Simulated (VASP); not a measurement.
# Ni: single point with PBEsol

Crystal: Ni.

```
Ni
1.0
     0.00000    1.76900    1.76900
     1.76900    0.00000    1.76900
     1.76900    1.76900    0.00000
Ni
1
Direct
  0.00000 0.00000 0.00000
```

```yaml
Program: VASP 6.6.1
Task: single point
Functional: PBEsol
Potentials_or_basis: VASP PAW PBE potentials, release 64 (Ni)
Cutoff: 600 eV
k_mesh: 13 × 13 × 13
Occupations: gaussian, width 0.1 eV
Spin: collinear spin, ferromagnetic start
Starting_moments: "[1.67] μB"
Fixed_moment: 1.67 μB
Dipole_correction: no
Further_INCAR_settings: ALGO = Normal; EDIFF = 1e-06; NBANDS = 15
```

```
Pressure                                              : 2.6 GPa
Net moment                                            : 1.67 μB per cell
Site moments                                          : Ni +1.59 μB
Valence electrons inside the program's atomic spheres : Ni 9.23
```

Wall time 24 s on 1 thread of Intel Xeon 8481C, on a shared host, peak memory 0.15 GiB.

Caveat: the PAW data sets were made with another functional, which shifts forces and pressure a little; the total moment is fixed, so each spin has its own Fermi level and the state may be an excited one.
